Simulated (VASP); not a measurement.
# Ni (Fm-3m) in VASP: notebook, part 3 of 3

VASP 6.6.1. Earlier steps stand in the parts before.

## Step 5: Electric field gradients, PBE, collinear spin, ferromagnetic start (volume scaled by 1.03)

Contents of INCAR:

```
PREC     = Accurate       # precision mode
ENCUT    = 520            # plane-wave cutoff, eV
EDIFF    = 1E-8           # SCF threshold, eV
ISMEAR   = -1             # smearing method
SIGMA    = 0.08           # smearing width, eV
LREAL    = False          # projectors in reciprocal space
LASPH    = True           # aspherical terms in the spheres
NELM     = 150            # most SCF steps
ALGO     = Normal         # electronic algorithm
ISIF     = 2              # what is computed and relaxed
LWAVE    = False          # write WAVECAR
LCHARG   = False          # write CHGCAR
ISPIN    = 2              # spin polarisation
MAGMOM   = 1.5            # initial moments
LORBIT   = 11             # projections on sites
LMAXMIX  = 4              # l up to which the mixer works
GGA      = PE             # functional
LEFG     = True         
NBANDS   = 15             # bands
```

Contents of KPOINTS:

```
regular mesh
0
Gamma
  18 18 18
```

Contents of POSCAR:

```
Ni
1.0
    0.0000000000      1.7770241829      1.7770241829
    1.7770241829      0.0000000000      1.7770241829
    1.7770241829      1.7770241829      0.0000000000
Ni
1
Direct
    0.0000000000      0.0000000000      0.0000000000
```

Potentials or basis: VASP PAW PBE potentials, release 64 (Ni).

On the command line:

```console
$ cat potpaw_PBE.64/Ni/POTCAR > POTCAR
$ mpirun -np 1 vasp_std > vasp.out
```

OUTCAR:

```text
PREC = Accurate
   ENCUT = 520
   EDIFF = 1E-8
   ISMEAR = -1
   LREAL = False
   LASPH = True
   NELM = 150
   ISIF = 2
   ISPIN = 2
   LORBIT = 11
   GGA = PE

 ion  position               nearest neighbor table
   1  0.000  0.000  0.000-

  LATTYP: Found a face centered cubic cell.
 ALAT       =     3.5540483658

  Lattice vectors:

 A1 = (   0.0000000000,   1.7770241829,   1.7770241829)
 A2 = (   1.7770241829,   0.0000000000,   1.7770241829)
 A3 = (   1.7770241829,   1.7770241829,   0.0000000000)

Analysis of symmetry for initial positions (statically):
=====================================================================
 Subroutine PRICEL returns:
 Original cell was already a primitive cell.

 Routine SETGRP: Setting up the symmetry group for a
 face centered cubic supercell.

[... 1070 lines left out ...]
      direct lattice vectors                 reciprocal lattice vectors
     0.000000000  1.777024183  1.777024183    -0.281369272  0.281369272  0.281369272
     1.777024183  0.000000000  1.777024183     0.281369272 -0.281369272  0.281369272
     1.777024183  1.777024183  0.000000000     0.281369272  0.281369272 -0.281369272

 POSITION                                       TOTAL-FORCE (eV/Angst)
 -----------------------------------------------------------------------------------
      0.00000      0.00000      0.00000         0.000000     -0.000000     -0.000000
 -----------------------------------------------------------------------------------
    total drift:                                0.000000      0.000000      0.000000

  FREE ENERGIE OF THE ION-ELECTRON SYSTEM (eV)
  ---------------------------------------------------
  free  energy   TOTEN  =        -5.4834918954 eV

  energy  without entropy=       -5.4478770697  energy(sigma->0) =       -5.46568448

 Electric field gradients (V/A^2)
---------------------------------------------------------------------
 ion       V_xx      V_yy      V_zz      V_xy      V_xz      V_yz
---------------------------------------------------------------------
   1       0.000    -0.000     0.000    -0.001    -0.001    -0.001
---------------------------------------------------------------------

 Electric field gradients after diagonalization (V/A^2)
 (convention: |V_zz| > |V_xx| > |V_yy|)
----------------------------------------------------------------------
 ion       V_xx      V_yy      V_zz     asymmetry (V_yy - V_xx)/ V_zz
----------------------------------------------------------------------
   1       0.001     0.001    -0.003       0.000
----------------------------------------------------------------------

           NMR quadrupolar parameters

 Cq : quadrupolar parameter    Cq=e*Q*V_zz/h
 eta: asymmetry parameters     (V_yy - V_xx)/ V_zz
 Q  : nuclear electric quadrupole moment in mb (millibarn)
----------------------------------------------------------------------
 ion       Cq(MHz)       eta       Q (mb)
----------------------------------------------------------------------
   1      -0.000       0.000       1.000
----------------------------------------------------------------------

 total charge

# of ion       s       p       d       tot
------------------------------------------
    1        0.484   0.471   8.302   9.257

 magnetization (x)

# of ion       s       p       d       tot
------------------------------------------
    1       -0.006  -0.024   0.666   0.636
```

Wall time 45 s (1 thread of Intel Xeon Platinum 8559C (Emerald Rapids), shared host); peak memory 0.16 GiB.

What came out:

| Quantity | Value |
| --- | --- |
| Free energy | -5.4835 eV |
| Pressure | -5.4 GPa |
| Net moment | 0.62 μB per cell |
| Site moments | Ni +0.64 μB |
| Valence electrons inside the program's atomic spheres | Ni 9.26 |

Levels at points of the mesh, in eV from the Fermi level:
Spin up:
```tsv
k point	band 2	band 3	band 4	band 5	band 6	band 7	band 8	band 9
(0.00, 0.00, 0.00)	-2.34	-2.34	-2.34	-1.22	-1.22	23.47	27.08	27.08
(0.50, 0.00, 0.00)	-2.32	-2.32	-0.60	-0.60	-0.23	5.46	21.97	24.14
(0.50, 0.50, 0.00)	-4.02	-0.55	-0.47	-0.47	2.44	8.95	14.54	14.54
```
Spin down:
```
           k point  band 1  band 2  band 3  band 4  band 5  band 6  band 7  band 8  band 9  band 10
(0.00, 0.00, 0.00)   -8.83   -1.60   -1.60   -1.60   -0.63   -0.63   23.30   27.07   27.07    27.07
(0.50, 0.00, 0.00)   -4.23   -1.71   -1.71   -0.29    0.15    0.15    5.87   21.82   24.23    24.23
(0.50, 0.50, 0.00)   -4.11   -3.41    0.07    0.38    0.38    2.39    9.19   14.55   14.55    19.51
```

Caveat: without QUAD_EFG the Cq values of the log hold for a quadrupole moment of 1 mb, not for the nuclei.

## Step 6: Electric field gradients, PBE, collinear spin, ferromagnetic start (volume scaled by 1.06)

Contents of INCAR:

```
PREC = Accurate ; ENCUT = 520
EDIFF = 1E-8 ; ISMEAR = -1
SIGMA = 0.08 ; LREAL = False
LASPH = True ; NELM = 150
ALGO = Normal ; ISIF = 2
LWAVE = False ; LCHARG = False
ISPIN = 2 ; MAGMOM = 1.5
LORBIT = 11 ; LMAXMIX = 4
GGA = PE ; LEFG = True
NBANDS = 15
```

KPOINTS is that of step 5.

Contents of POSCAR:

```
Ni
1.0
    0.0000000000      1.7941120022      1.7941120022
    1.7941120022      0.0000000000      1.7941120022
    1.7941120022      1.7941120022      0.0000000000
Ni
1
Direct
    0.0000000000      0.0000000000      0.0000000000
```

Potentials or basis: VASP PAW PBE potentials, release 64 (Ni).

On the command line:

```console
$ cat potpaw_PBE.64/Ni/POTCAR > POTCAR
$ mpirun -np 1 vasp_std > vasp.out
```

OUTCAR:

```text
PREC = Accurate
   ENCUT = 520
   EDIFF = 1E-8
   ISMEAR = -1
   LREAL = False
   LASPH = True
   NELM = 150
   ISIF = 2
   ISPIN = 2
   LORBIT = 11
   GGA = PE

 ion  position               nearest neighbor table
   1  0.000  0.000  0.000-

  LATTYP: Found a face centered cubic cell.
 ALAT       =     3.5882240044

  Lattice vectors:

 A1 = (   0.0000000000,   1.7941120022,   1.7941120022)
 A2 = (   1.7941120022,   0.0000000000,   1.7941120022)
 A3 = (   1.7941120022,   1.7941120022,   0.0000000000)

Analysis of symmetry for initial positions (statically):
=====================================================================
 Subroutine PRICEL returns:
 Original cell was already a primitive cell.

 Routine SETGRP: Setting up the symmetry group for a
 face centered cubic supercell.

 Subroutine GETGRP returns: Found 48 space group operations
 (whereof 48 operations were pure point group operations)
 out of a pool of 48 trial point group operations.

The static configuration has the point symmetry O_h .

Analysis of symmetry for dynamics (positions and initial velocities):
=====================================================================
 Subroutine PRICEL returns:
 Original cell was already a primitive cell.

 Routine SETGRP: Setting up the symmetry group for a
 face centered cubic supercell.

 Subroutine GETGRP returns: Found 48 space group operations
 (whereof 48 operations were pure point group operations)
 out of a pool of 48 trial point group operations.

[... 1027 lines left out ...]
      6       8.2038      0.98728
      7      23.0327      0.00000
      8      29.8412      0.00000
      9      33.1799      0.00000
     10      35.0159      0.00000
     11      37.3674      0.00000
     12      37.7042      0.00000
     13      41.8971      0.00000
     14      42.7501      0.00000
     15      45.6549      0.00000

 [... further k-points ...]

------------------------ aborting loop because EDIFF is reached ----------------------------------------

  FORCE on cell =-STRESS in cart. coord.  units (eV):
  Direction    XX          YY          ZZ          XY          YZ          ZX
  --------------------------------------------------------------------------------------
  -------------------------------------------------------------------------------------
  Total       -0.7108879     -0.7108879     -0.7108879     -0.0000000      0.0000000     -0.0000000
  in kB      -98.6127427    -98.6127427    -98.6127427     -0.0000000      0.0000000     -0.0000000
  external PRESSURE =     -98.6127427 kB  Pullay stress =       0.0000000 kB

 VOLUME and BASIS-vectors are now :
 -----------------------------------------------------------------------------
  energy-cutoff  :      520.00
  volume of cell :       11.55
      direct lattice vectors                 reciprocal lattice vectors
     0.000000000  1.794112002  1.794112002    -0.278689401  0.278689401  0.278689401
     1.794112002  0.000000000  1.794112002     0.278689401 -0.278689401  0.278689401
     1.794112002  1.794112002  0.000000000     0.278689401  0.278689401 -0.278689401

 POSITION                                       TOTAL-FORCE (eV/Angst)
 -----------------------------------------------------------------------------------
      0.00000      0.00000      0.00000         0.000000      0.000000      0.000000
 -----------------------------------------------------------------------------------
    total drift:                                0.000000      0.000000      0.000000

  FREE ENERGIE OF THE ION-ELECTRON SYSTEM (eV)
  ---------------------------------------------------
  free  energy   TOTEN  =        -5.4677859629 eV

  energy  without entropy=       -5.4309030360  energy(sigma->0) =       -5.44934450

 Electric field gradients (V/A^2)
---------------------------------------------------------------------
 ion       V_xx      V_yy      V_zz      V_xy      V_xz      V_yz
---------------------------------------------------------------------
   1       0.000    -0.000    -0.000    -0.001    -0.001    -0.001
---------------------------------------------------------------------

 Electric field gradients after diagonalization (V/A^2)
 (convention: |V_zz| > |V_xx| > |V_yy|)
----------------------------------------------------------------------
 ion       V_xx      V_yy      V_zz     asymmetry (V_yy - V_xx)/ V_zz
----------------------------------------------------------------------
   1       0.001     0.001    -0.002       0.000
----------------------------------------------------------------------

           NMR quadrupolar parameters

 Cq : quadrupolar parameter    Cq=e*Q*V_zz/h
 eta: asymmetry parameters     (V_yy - V_xx)/ V_zz
 Q  : nuclear electric quadrupole moment in mb (millibarn)
----------------------------------------------------------------------
 ion       Cq(MHz)       eta       Q (mb)
----------------------------------------------------------------------
   1      -0.000       0.000       1.000
----------------------------------------------------------------------

 total charge

# of ion       s       p       d       tot
------------------------------------------
    1        0.473   0.447   8.291   9.210

 magnetization (x)

# of ion       s       p       d       tot
------------------------------------------
    1       -0.006  -0.024   0.676   0.645
```

OSZICAR:

```text
N       E                     dE             d eps       ncg     rms          rms(c)
DAV:   1     0.334009483161E+02    0.33401E+02   -0.42412E+03 12394   0.853E+02
DAV:   2    -0.497350180209E+01   -0.38374E+02   -0.35579E+02 13415   0.161E+02
DAV:   3    -0.642984667621E+01   -0.14563E+01   -0.14438E+01 14178   0.310E+01
DAV:   4    -0.643964536301E+01   -0.97987E-02   -0.97972E-02 14362   0.242E+00
DAV:   5    -0.643978762722E+01   -0.14226E-03   -0.14226E-03 14555   0.262E-01    0.979E+00
DAV:   6    -0.589642555652E+01    0.54336E+00   -0.14390E+01 16887   0.420E+01    0.675E+00
DAV:   7    -0.548182238220E+01    0.41460E+00   -0.29441E+00 16012   0.167E+01    0.168E+00
DAV:   8    -0.547147715765E+01    0.10345E-01   -0.19832E-02 13687   0.857E-01    0.912E-01
DAV:   9    -0.546854596605E+01    0.29312E-02   -0.20528E-03 18350   0.281E-01    0.291E-01
DAV:  10    -0.546778263716E+01    0.76333E-03   -0.12412E-03 18178   0.210E-01    0.386E-02
DAV:  11    -0.546778509724E+01   -0.24601E-05   -0.17459E-05 13875   0.298E-02    0.261E-02
DAV:  12    -0.546778629791E+01   -0.12007E-05   -0.27078E-06 17839   0.983E-03    0.987E-03
DAV:  13    -0.546778570378E+01    0.59414E-06   -0.12437E-07 14719   0.384E-03    0.341E-03
DAV:  14    -0.546778602694E+01   -0.32316E-06   -0.64468E-08 13597   0.204E-03    0.800E-04
DAV:  15    -0.546778596324E+01    0.63696E-07   -0.10027E-08 10141   0.718E-04    0.453E-04
DAV:  16    -0.546778596288E+01    0.36448E-09   -0.45592E-10  8167   0.208E-04
   1 F= -.54677860E+01 E0= -.54493445E+01  d E =-.368829E-01  mag=     0.6282
```

Run time: 47 s. Hardware: 1 thread of Intel Xeon Platinum 8559C (Emerald Rapids), shared host; peak memory 0.17 GiB.

What came out:

```yaml
Free_energy: -5.4678 eV
Pressure: -9.9 GPa
Net_moment: 0.63 μB per cell
Site_moments: Ni +0.65 μB
Valence_electrons_inside_the_program's_atomic_spheres: Ni 9.21
```

Caveat: without QUAD_EFG the Cq values of the log hold for a quadrupole moment of 1 mb, not for the nuclei.

## Step 7: Summary

| cell | gap on the mesh (eV) | pressure (GPa) | moment (μB) |
| --- | --- | --- | --- |
| a = 2.438 Å, angles 60.0°, 1 atom | none | 13.9 | 0.60 |
| a = 2.463 Å, angles 60.0°, 1 atom | none | 6.4 | 0.61 |
| a = 2.488 Å, angles 60.0°, 1 atom | none | 0.0 | 0.62 |
| a = 2.513 Å, angles 60.0°, 1 atom | none | -5.4 | 0.62 |
| a = 2.537 Å, angles 60.0°, 1 atom | none | -9.9 | 0.63 |

Alike in all rows: task electric field gradients; level PBE; potentials or basis VASP PAW PBE potentials, release 64 (Ni); spin collinear, ferromagnetic start; k mesh 18 × 18 × 18; cutoff (eV) 520; smearing fermi-dirac 0.08 eV.

Total energies depend on the potentials used, so only differences within one code and one set of settings carry meaning.
